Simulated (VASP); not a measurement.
# RhC (Fm-3m) in VASP: further runs

RhC is run at these levels: PBE; tasks: single point.

Program: VASP 6.6.1. These are calculated values, not measurements. Logs are shortened: lines on timing, memory, paths and dates and some standing lists are left out, and cuts for length are marked.

## (1) The cell of the first run

It takes space group Fm-3m (No. 225, cubic). The conventional cell has a = 4.775 Å, b = 4.775 Å, c = 4.775 Å, α = 90.00°, β = 90.00°, γ = 90.00°. Within 3.2 Å of Rh (site symmetry m-3m) lie 6 C at 2.39 Å. Within 3.2 Å of C (site symmetry m-3m) lie 6 Rh at 2.39 Å.

The cell was generated, and may not be a known phase.

## (2) Single point, PBE

INCAR reads:

```
PREC     = Accurate       # precision mode
ENCUT    = 600            # plane-wave cutoff, eV
EDIFF    = 1E-6           # SCF threshold, eV
ISMEAR   = 0              # smearing method
SIGMA    = 0.1            # smearing width, eV
LREAL    = False          # projectors in reciprocal space
LASPH    = True           # aspherical terms in the spheres
NELM     = 120            # most SCF steps
ALGO     = Normal         # electronic algorithm
ISIF     = 2              # what is computed and relaxed
LWAVE    = False          # write WAVECAR
LCHARG   = False          # write CHGCAR
GGA      = PE             # functional
NBANDS   = 16             # bands
GGA_COMPAT= False
```

KPOINTS reads:

```
Automatic mesh
0
Gamma
  6 6 6
```

POSCAR reads:

```
RhC
1.0
    0.0000000000      2.3874880800      2.3874880800
    2.3874880800      0.0000000000      2.3874880800
    2.3874880800      2.3874880800      0.0000000000
Rh C
1 1
Direct
    0.0000000000      0.0000000000      0.0000000000
    0.5000000000      0.5000000000      0.5000000000
```

Potentials or basis: VASP PAW PBE potentials, release 64 (Rh_pv, C).

Launch:

```console
$ cat potpaw_PBE.64/Rh_pv/POTCAR potpaw_PBE.64/C/POTCAR > POTCAR
$ mpirun -np 1 vasp_std > vasp.out
```

OUTCAR:

```text
PREC = Accurate
   ENCUT = 600
   EDIFF = 1E-6
   ISMEAR = 0
   LREAL = False
   LASPH = True
   NELM = 120
   ISIF = 2
   GGA = PE

 ion  position               nearest neighbor table
   1  0.000  0.000  0.000-   2 2.39   2 2.39   2 2.39   2 2.39   2 2.39   2 2.39
   2  0.500  0.500  0.500-   1 2.39   1 2.39   1 2.39   1 2.39   1 2.39   1 2.39

  LATTYP: Found a face centered cubic cell.
 ALAT       =     4.7749761600

  Lattice vectors:

 A1 = (   0.0000000000,   2.3874880800,   2.3874880800)
 A2 = (   2.3874880800,   0.0000000000,   2.3874880800)
 A3 = (   2.3874880800,   2.3874880800,   0.0000000000)

Analysis of symmetry for initial positions (statically):
=====================================================================
 Subroutine PRICEL returns:
 Original cell was already a primitive cell.

 Routine SETGRP: Setting up the symmetry group for a
 face centered cubic supercell.

 Subroutine GETGRP returns: Found 48 space group operations
 (whereof 48 operations were pure point group operations)
 out of a pool of 48 trial point group operations.

The static configuration has the point symmetry O_h .

Analysis of symmetry for dynamics (positions and initial velocities):
=====================================================================
 Subroutine PRICEL returns:
 Original cell was already a primitive cell.

 Routine SETGRP: Setting up the symmetry group for a
 face centered cubic supercell.

 Subroutine GETGRP returns: Found 48 space group operations
 (whereof 48 operations were pure point group operations)
 out of a pool of 48 trial point group operations.

The dynamic configuration has the point symmetry O_h .

 Subroutine INISYM returns: Found 48 space group operations
 (whereof 48 operations are pure point group operations),
 and found     1 'primitive' translations

----------------------------------------------------------------------------------------

                                     Primitive cell

  volume of cell :      27.2178

  direct lattice vectors                    reciprocal lattice vectors
     0.000000000  2.387488080  2.387488080    -0.209425129  0.209425129  0.209425129
     2.387488080  0.000000000  2.387488080     0.209425129 -0.209425129  0.209425129
     2.387488080  2.387488080  0.000000000     0.209425129  0.209425129 -0.209425129

  length of vectors
     3.376418023  3.376418023  3.376418023     0.362734964  0.362734964  0.362734964

  position of ions in fractional coordinates (direct lattice)
     0.000000000  0.000000000  0.000000000
     0.500000000  0.500000000  0.500000000

  ion indices of the primitive-cell ions
   primitive index   ion index
                 1           1
                 2           2

----------------------------------------------------------------------------------------

 KPOINTS: Automatic mesh

Automatic generation of k-mesh.
 Grid dimensions read from file:
 generate k-points for:    6    6    6

 Generating k-lattice:

  Cartesian coordinates                     Fractional coordinates (reciprocal lattice)
    -0.034904188  0.034904188  0.034904188     0.166666667  0.000000000  0.000000000
     0.034904188 -0.034904188  0.034904188     0.000000000  0.166666667  0.000000000
     0.034904188  0.034904188 -0.034904188     0.000000000  0.000000000  0.166666667

  Length of vectors
     0.060455827  0.060455827  0.060455827

  Shift w.r.t. Gamma in fractional coordinates (k-lattice)
     0.000000000  0.000000000  0.000000000

 Subroutine IBZKPT returns following result:
 ===========================================

 Found     16 irreducible k-points:

 Following reciprocal coordinates:
            Coordinates               Weight
  0.000000  0.000000  0.000000      1.000000
  0.166667  0.000000  0.000000      8.000000
  0.333333  0.000000  0.000000      8.000000
  0.500000  0.000000  0.000000      4.000000
  0.166667  0.166667  0.000000      6.000000
  0.333333  0.166667  0.000000     24.000000
[... 8 lines left out ...]
 -0.333333  0.333333  0.166667     24.000000
 -0.333333  0.500000  0.166667     12.000000
   k-points           NKPTS =     16   k-points in BZ     NKDIM =     16   number of bands    NBANDS=     16
   number of dos      NEDOS =    301   number of ions     NIONS =      2
   total plane-waves  NPLWV =  21952
   dimension x,y,z NGX =    28 NGY =   28 NGZ =   28
   dimension x,y,z NGXF=    56 NGYF=   56 NGZF=   56
   ions per type =               1   1
   NGX,Y,Z   is equivalent  to a cutoff of  13.79, 13.79, 13.79 a.u.
   NGXF,Y,Z  is equivalent  to a cutoff of  27.57, 27.57, 27.57 a.u.
 SYSTEM =  unknown system
   PREC   = accura    normal or accurate (medium, high low for compatibility)
   ISTART =      0    job   : 0-new  1-cont  2-samecut
   ICHARG =      2    charge: 1-file 2-atom 10-const
   ISPIN  =      1    spin polarized calculation?
   LNONCOLLINEAR =      F non collinear calculations
   LSORBIT =      F    spin-orbit coupling
   LASPH  =      T    aspherical Exc in radial PAW
   ENCUT  =  600.0 eV  44.10 Ry    6.64 a.u.   6.74  6.74  6.74*2*pi/ulx,y,z
   NELM   =    120;   NELMIN=  2; NELMDL= -5     # of ELM steps
   EDIFF  = 0.1E-05   stopping-criterion for ELM
   LREAL  =      F    real-space projection
   EDIFFG = 0.1E-04   stopping-criterion for IOM
   NSW    =      0    number of steps for IOM
   IBRION =     -1    ionic relax: 0-MD 1-quasi-New 2-CG
   NFREE  =      0    steps in history (QN), initial steepest desc. (CG)
   ISIF   =      2    stress and relaxation
   ISYM   =      2    0-nonsym 1-usesym 2-fastsym
   POTIM  = 0.5000    time-step for ionic-motion
   TEBEG  =    0.0;   TEEND  =   0.0 temperature during run
   PSTRESS=    0.0 pullay stress
   NELECT =      19.0000    total number of electrons
   NUPDOWN=      -1.0000    fix difference up-down
   EMIN   =  10.00;   EMAX   =-10.00  energy-range for DOS
   EFERMI =   0.00;   METHOD = LEGACY
   ISMEAR =     0;   SIGMA  =   0.10  broadening in eV -4-tet -1-fermi 0-gaus
   EFERMI_NEDOS =   21; number of points for ismear=-14 and -15
   IALGO  =     38    algorithm
   IMIX   =      4    mixing-type and parameters
     AMIX     =   0.40;   BMIX     =  1.00
     AMIX_MAG =   1.60;   BMIX_MAG =  1.00
  volume/ion in A,a.u.               =      13.61        91.84
  Fermi-wavevector in a.u.,A,eV,Ry     =   1.452250  2.744355 28.695110  2.109031
  Thomas-Fermi vector in A             =   2.569654
   LORBIT       =      0    0 simple, 1 ext, 2 COOP (PROOUT), +10 PAW based schemes
   GGA     = PE    functional components
   LHFCALC =     F    Hartree Fock is set to
   AEXX    =    0.0000 exact exchange contribution
   IVDW    =     0    specifies the selected vdW correction
   LEPSILON=     F    determine dielectric tensor
   LRPA    =     F    only Hartree local field effects (RPA)
 non-spin polarized calculation
 Gauss-broadening in eV      SIGMA  =   0.10
  energy-cutoff  :      600.00
  volume of cell :       27.22
 maximum number of plane-waves:       934
   NGX = 13   NGY = 13   NGZ = 13

 number of electron      19.0000000 magnetization

 Free energy of the ion-electron system (eV)
  ---------------------------------------------------
  ext. energy  EPLUGINS =         0.00000000
  ---------------------------------------------------
  free energy    TOTEN  =       -13.24847094 eV

  energy without entropy =      -13.23509440  energy(sigma->0) =      -13.24178267

 E-fermi :   6.7901     XC(G=0): -11.9494

 val. band max:        6.7285938040   @ k =   0.5000   0.1667   0.0000
 cond. band min:       6.8470271455   @ k =  -0.3333   0.1667   0.0000
 fundamental gap:      0.1184333416
 Fermi energy:         6.7901028007

 k-point     1 :       0.0000    0.0000    0.0000
  band No.  band energies     occupation
      1     -39.6098      2.00000
      2     -39.6098      2.00000
      3     -39.6098      2.00000
      4      -5.1110      2.00000
      5       4.5046      2.00000
      6       4.5046      2.00000
[... 8 lines left out ...]
     15      24.0445      0.00000
     16      24.0445      0.00000

 k-point     2 :       0.1667    0.0000    0.0000
  band No.  band energies     occupation
      1     -39.6251      2.00000
      2     -39.6119      2.00000
      3     -39.6119      2.00000
      4      -4.6894      2.00000
      5       3.8320      2.00000
      6       3.9333      2.00000
[... 8 lines left out ...]
     15      22.5471      0.00000
     16      22.5471      0.00000

 k-point     3 :       0.3333    0.0000    0.0000
  band No.  band energies     occupation
      1     -39.6555      2.00000
      2     -39.6161      2.00000
      3     -39.6161      2.00000
      4      -3.6120      2.00000
      5       2.0859      2.00000
      6       2.9476      2.00000
[... 8 lines left out ...]
     15      19.7614      0.00000
     16      19.7614      0.00000

 k-point     4 :       0.5000    0.0000    0.0000
  band No.  band energies     occupation
      1     -39.6706      2.00000
      2     -39.6182      2.00000
      3     -39.6182      2.00000
      4      -2.8028      2.00000
      5       0.9698      2.00000
      6       2.5841      2.00000
[... 8 lines left out ...]
     15      18.4967      0.00000
     16      18.4967      0.00000

 k-point     5 :       0.1667    0.1667    0.0000
  band No.  band energies     occupation
      1     -39.6241      2.00000
      2     -39.6157      2.00000
      3     -39.6157      2.00000
      4      -4.5841      2.00000
      5       3.1618      2.00000
      6       4.2115      2.00000
[... 8 lines left out ...]
     15      21.2322      0.00000
     16      22.0850      0.00000

 k-point     6 :       0.3333    0.1667    0.0000
  band No.  band energies     occupation
      1     -39.6465      2.00000
      2     -39.6206      2.00000
      3     -39.6204      2.00000
      4      -3.8372      2.00000
      5       2.2838      2.00000
      6       3.4045      2.00000
[... 8 lines left out ...]
     15      19.0387      0.00000
     16      20.8432      0.00000

 k-point     7 :       0.5000    0.1667    0.0000
  band No.  band energies     occupation
      1     -39.6644      2.00000
      2     -39.6270      2.00000
      3     -39.6219      2.00000
      4      -3.0053      2.00000
      5       1.5479      2.00000
      6       2.7575      2.00000
[... 8 lines left out ...]
     15      18.6025      0.00000
     16      19.6660      0.00000

 k-point     8 :      -0.3333    0.1667    0.0000
  band No.  band energies     occupation
      1     -39.6595      2.00000
      2     -39.6292      2.00000
      3     -39.6182      2.00000
      4      -3.1646      2.00000
      5       1.6559      2.00000
      6       2.7535      2.00000
[... 8 lines left out ...]
     15      18.0944      0.00000
     16      19.7684      0.00000

 k-point     9 :      -0.1667    0.1667    0.0000
  band No.  band energies     occupation
      1     -39.6395      2.00000
      2     -39.6221      2.00000
      3     -39.6132      2.00000
      4      -4.0835      2.00000
      5       2.7821      2.00000
      6       3.1689      2.00000
[... 8 lines left out ...]
     15      19.1122      0.00000
     16      21.6419      0.00000

 k-point    10 :       0.3333    0.3333    0.0000
  band No.  band energies     occupation
      1     -39.6521      2.00000
      2     -39.6273      2.00000
      3     -39.6273      2.00000
      4      -3.6870      2.00000
      5       2.3264      2.00000
      6       3.6747      2.00000
[... 8 lines left out ...]
     15      19.2936      0.00000
     16      21.7436      0.00000

 k-point    11 :       0.5000    0.3333    0.0000
  band No.  band energies     occupation
      1     -39.6602      2.00000
      2     -39.6364      2.00000
      3     -39.6294      2.00000
      4      -3.3292      2.00000
      5       2.6607      2.00000
      6       3.2061      2.00000
[... 8 lines left out ...]
     15      18.5816      0.00000
     16      21.7343      0.00000

 k-point    12 :      -0.3333    0.3333    0.0000
  band No.  band energies     occupation
      1     -39.6511      2.00000
      2     -39.6501      2.00000
      3     -39.6248      2.00000
      4      -3.0369      2.00000
      5       2.1331      2.00000
      6       3.0129      2.00000
[... 8 lines left out ...]
     15      17.5986      0.00000
     16      21.0215      0.00000

 k-point    13 :       0.5000    0.5000    0.0000
  band No.  band energies     occupation
      1     -39.6660      2.00000
      2     -39.6332      2.00000
      3     -39.6332      2.00000
      4      -3.4665      2.00000
      5       3.1871      2.00000
      6       3.4270      2.00000
[... 8 lines left out ...]
     15      19.2342      0.00000
     16      22.5976      0.00000

 k-point    14 :       0.5000    0.3333    0.1667
  band No.  band energies     occupation
      1     -39.6546      2.00000
      2     -39.6349      2.00000
      3     -39.6237      2.00000
      4      -3.3140      2.00000
      5       2.1054      2.00000
      6       3.2097      2.00000
[... 8 lines left out ...]
     15      17.9396      0.00000
     16      20.9729      0.00000

 k-point    15 :      -0.3333    0.3333    0.1667
  band No.  band energies     occupation
      1     -39.6571      2.00000
      2     -39.6417      2.00000
      3     -39.6273      2.00000
      4      -3.0367      2.00000
      5       2.1674      2.00000
      6       2.9630      2.00000
[... 8 lines left out ...]
     15      18.0616      0.00000
     16      20.2631      0.00000

 k-point    16 :      -0.3333    0.5000    0.1667
  band No.  band energies     occupation
      1     -39.6578      2.00000
      2     -39.6413      2.00000
      3     -39.6332      2.00000
      4      -3.2071      2.00000
      5       3.0505      2.00000
      6       3.1469      2.00000
[... 8 lines left out ...]
     15      18.1344      0.00000
     16      20.7915      0.00000

------------------------ aborting loop because EDIFF is reached ----------------------------------------

  FORCE on cell =-STRESS in cart. coord.  units (eV):
  Direction    XX          YY          ZZ          XY          YZ          ZX
  --------------------------------------------------------------------------------------
  -------------------------------------------------------------------------------------
  Total       -7.0155088     -7.0155088     -7.0155088      0.0000000     -0.0000000     -0.0000000
  in kB     -412.9677387   -412.9677387   -412.9677387      0.0000000     -0.0000000     -0.0000000
  external PRESSURE =    -412.9677387 kB  Pullay stress =       0.0000000 kB

 VOLUME and BASIS-vectors are now :
 -----------------------------------------------------------------------------
  energy-cutoff  :      600.00
  volume of cell :       27.22
      direct lattice vectors                 reciprocal lattice vectors
     0.000000000  2.387488080  2.387488080    -0.209425129  0.209425129  0.209425129
     2.387488080  0.000000000  2.387488080     0.209425129 -0.209425129  0.209425129
     2.387488080  2.387488080  0.000000000     0.209425129  0.209425129 -0.209425129

 POSITION                                       TOTAL-FORCE (eV/Angst)
 -----------------------------------------------------------------------------------
      0.00000      0.00000      0.00000         0.000000      0.000000      0.000000
      2.38749      2.38749      2.38749        -0.000000     -0.000000     -0.000000
 -----------------------------------------------------------------------------------
    total drift:                               -0.000000      0.000000      0.000000

  FREE ENERGIE OF THE ION-ELECTRON SYSTEM (eV)
  ---------------------------------------------------
  free  energy   TOTEN  =       -13.2484709396 eV

  energy  without entropy=      -13.2350943994  energy(sigma->0) =      -13.24178267
```

It took 10 s on 1 thread of Intel Xeon (Emerald Rapids), shared host; peak memory 0.16 GiB.

What came out:

* Free energy: -13.2485 eV
* Pressure: -41.3 GPa
* Band gap on the k mesh: zero (an odd number of electrons rules out a gap without spin polarisation)

Caveat: the k points lie up to 0.38 Å⁻¹ apart, too coarse for converged energies and pressures of a metal; an odd number of electrons without spin polarisation forces a metal; a magnetic or distorted state may lie lower.

[end of part 1 of 2]

The gap in the log of VASP goes by the Fermi energy; the results here count the filled bands.